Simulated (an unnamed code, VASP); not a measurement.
# Two plane-wave programs on AlNi

INCAR

```
PREC     = Accurate       # precision mode
ENCUT    = 520            # plane-wave cutoff, eV
EDIFF    = 1E-6           # SCF threshold, eV
ISMEAR   = 0              # smearing method
SIGMA    = 0.15           # smearing width, eV
LREAL    = F              # projectors in reciprocal space
LASPH    = T              # aspherical terms in the spheres
NELM     = 100            # most SCF steps
ALGO     = Fast           # electronic algorithm
ISIF     = 2              # what is computed and relaxed
LWAVE    = F              # write WAVECAR
LCHARG   = T              # write CHGCAR
GGA      = PE             # functional
LELF     = T              # ELF
LVHAR    = T            
NBANDS   = 14             # bands
```

File KPOINTS:

```
regular mesh
0
Gamma
  20 20 20
```

Contents of POSCAR:

```
AlNi
1.0
    2.7484293516      0.0000000000      0.0000000000
    0.0000000000      2.7484293516      0.0000000000
    0.0000000000      0.0000000000      3.0377377044
Al Ni
1 1
Direct
    0.0000000000      0.0000000000      0.0000000000
    0.5000000000      0.5000000000      0.5000000000
```

Input for the unnamed code:

```yaml
crystal:
  lattice:
    - [2.7484293516, 0.0, 0.0]
    - [0.0, 2.7484293516, 0.0]
    - [0.0, 0.0, 3.0377377044]
  atoms:
    - { symbol: Al, position: [0.0, 0.0, 0.0] }
    - { symbol: Ni, position: [0.5, 0.5, 0.5] }
basis:
  ecutwfc: 420
kpoints:
  mp_grid: { grid: [20, 20, 20] }
hamiltonian:
  xc: pbe
scf:
  occupations: { method: gaussian, width: 0.15 }
output:
  forces: true
  stress: true
  eigenvalues: true
```

Change from the starting cell: strain -0.050 along x and y, +0.050 along z, atoms carried along.

Alike in both runs: task single point; functional PBE; k mesh 20 × 20 × 20; occupations gaussian, width 0.15 eV; no spin polarisation.

```csv
,VASP,unnamed code
version,VASP 6.6.1,unnamed code
potentials or method,"VASP PAW PBE potentials, release 64 (Al, Ni)","scalar-relativistic, plane waves, PAW"
plane-wave cutoff (eV),520,420
valence electrons in the cell,13,21
```

The unnamed code gave:

* gap on the k mesh at the Fermi level (eV): none
* pressure (GPa): 10.1
* traceless stress, the component that is largest in VASP (GPa): -3.98

What did VASP give for the same quantities?

gap on the k mesh at the Fermi level (eV): none; pressure (GPa): 10.0; traceless stress, the component that is largest in VASP (GPa): -4.08.

A gap of «none» marks a metal or a gap that the smearing closes. VASP's potentials hold 13 valence electrons a cell and the unnamed code's 21, so a difference there can come from the potentials and not from the codes.

Cost of the runs:

- unnamed code: 4.7 s of wall time on 2 threads of an Arm Neoverse V2, started by `dft run input.yaml --threads 2 --pin off --max-ram 5120MiB --backend cpu --events-out ev --progress --plain --runs-dir out`.

Each run was timed once on a shared host, so it is rough. A time includes anything else that the run computed. The unnamed code was a development build. These times show the scale of the cost.
